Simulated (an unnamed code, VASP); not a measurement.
B5Pt: VASP beside the unnamed code

The input INCAR:

```
PREC     = Accurate       # precision mode
ENCUT    = 600            # plane-wave cutoff, eV
EDIFF    = 1E-6           # SCF threshold, eV
ISMEAR   = 0              # smearing method
SIGMA    = 0.1            # smearing width, eV
LREAL    = False          # projectors in reciprocal space
LASPH    = True           # aspherical terms in the spheres
NELM     = 100            # most SCF steps
ALGO     = Normal         # electronic algorithm
ISIF     = 3              # what is computed and relaxed
LWAVE    = False          # write WAVECAR
LCHARG   = False          # write CHGCAR
GGA      = PE             # functional
IBRION   = 2              # ionic algorithm
NSW      = 90             # ionic steps
EDIFFG   = -0.04          # ionic threshold
```

The input KPOINTS:

```
regular mesh
0
Gamma
  8 8 2
```

The input POSCAR:

```
B5Pt
1.0
    2.3928153400      0.0000000000      0.0000000000
    0.0000000000      2.3928153400      0.0000000000
    0.0000000000      0.0000000000     10.1358887300
B Pt
5 1
Direct
    0.5000000000      0.5000000000      0.3344822800
    0.5000000000      0.5000000000      0.6655177200
    0.0000000000      0.0000000000      0.1759868000
    0.0000000000      0.0000000000      0.8240132000
    0.0000000000      0.0000000000      0.5000000000
    0.5000000000      0.5000000000      0.0000000000
```

Input for the unnamed code:

```yaml
crystal:
  lattice:
    - [2.39281534, 0.0, 0.0]
    - [0.0, 2.39281534, 0.0]
    - [0.0, 0.0, 10.13588873]
  atoms:
    - { symbol: B, position: [0.5, 0.5, 0.33448228] }
    - { symbol: B, position: [0.5, 0.5, 0.66551772] }
    - { symbol: B, position: [0.0, 0.0, 0.1759868] }
    - { symbol: B, position: [0.0, 0.0, 0.8240132] }
    - { symbol: B, position: [0.0, 0.0, 0.5] }
    - { symbol: Pt, position: [0.5, 0.5, 0.0] }
basis:
  ecutwfc: 420
kpoints:
  mp_grid: { grid: [8, 8, 2] }
hamiltonian:
  xc: pbe
scf:
  occupations: { method: gaussian, width: 0.1 }
  lower_state_search: "off"
output:
  forces: true
  stress: true
  eigenvalues: true
relax:
  adjacent_minimum: "off"
  f_tol: 0.04
  max_steps: 70
  cell: { stress_tol: 0.4 }
```

Change from the starting cell: species swapped into the Hf5Pb type (P4/mmm, No. 123).

Alike in both runs: task relaxation of cell and atoms; functional PBE; k mesh 8 × 8 × 2; occupations gaussian, width 0.1 eV; no spin polarisation.

|  | VASP | unnamed code |
| --- | --- | --- |
| version | VASP 6.6.1 | unnamed code |
| potentials or method | VASP PAW PBE potentials, release 64 (B, Pt), cutoff 600 eV | scalar-relativistic, plane waves, PAW |
| valence electrons in the cell | 25 | 33 |

```csv
,VASP,unnamed code,unnamed code less VASP
"gap on the k mesh at the Fermi level, each at its own relaxed structure (eV)",none,none,-
relaxed volume (Å³/atom),7.99,7.99,-0.005
relaxed cell length with the largest relative difference (Å),6.015,6.019,+0.0043
```

A gap of «none» marks a metal or a gap that the smearing closes. VASP's potentials hold 25 valence electrons a cell and the unnamed code's 33, so a difference there can come from the potentials and not from the codes.

Neither program's run includes spin-orbit coupling. Noted on VASP's run: the volume moved by over 15 %.

Cost of the runs:

|  | VASP | unnamed code |
| --- | --- | --- |
| wall time | not given | 36 s |
| run on | 1 core | 1 thread |
| processor | Intel Xeon 6975P-C | Arm Neoverse V2 |
| launch command | `mpirun -np 1 vasp_std > vasp.out` | `dft run input.yaml --threads 1 --pin off --max-ram 2560MiB --backend cpu --events-out ev --progress --plain --runs-dir out` |

Each run was timed once on a shared host, so it is rough. The unnamed code's time covers its whole relaxation, of 18 steps. The unnamed code was a development build. These times show the scale of the cost.
